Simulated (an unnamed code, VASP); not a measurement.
# Two plane-wave programs on P

```
P
1.0
     1.91045   -4.33140    0.00000
     1.91045    4.33140    0.00000
     0.00000    0.00000    4.16686
P
4
Direct
  0.10638 0.89362 0.92810
  0.60638 0.39362 0.57190
  0.89362 0.10638 0.07190
  0.39362 0.60638 0.42810
```

Change from the starting cell: strain +0.1500 x Voigt [1, -1, 0, 0, 0, 0], atoms carried along.

Alike in both runs: task single point; functional PBE; dispersion D3(BJ); k mesh 16 × 16 × 12; occupations gaussian, width 0.15 eV; no spin polarisation.

|  | VASP | unnamed code |
| --- | --- | --- |
| version | VASP 6.6.1 | unnamed code |
| potentials or method | VASP PAW PBE potentials, release 64 (P) | scalar-relativistic, plane waves, PAW |
| plane-wave cutoff (eV) | 520 | 420 |
| valence electrons in the cell | 20 | 20 |

|  | VASP | unnamed code | unnamed code less VASP |
| --- | --- | --- | --- |
| gap on the k mesh at the Fermi level (eV) | none | none | - |
| pressure (GPa) | 9.7 | 10.2 | +0.48 |
| traceless stress, the component that is largest in VASP (GPa) | 35.21 | 35.60 | +0.389 |
| rms of the force components (eV/Å) | 2.953 | 3.026 | +0.0729 |

Atom by atom the forces differ by 0.076 eV/Å (rms over components). A gap of «none» marks a metal or a gap that the smearing closes.

Run times:

- unnamed code: 12 s of wall time on 1 thread of an Intel Xeon 6975P-C (Granite Rapids), started by `dft run input.yaml --threads 1 --pin off --max-ram 2560MiB --backend cpu --events-out ev --progress --plain --runs-dir out`.

Each run was timed once on a shared host, so it is rough. A time includes anything else that the run computed. The unnamed code was a development build. These times show the scale of the cost.
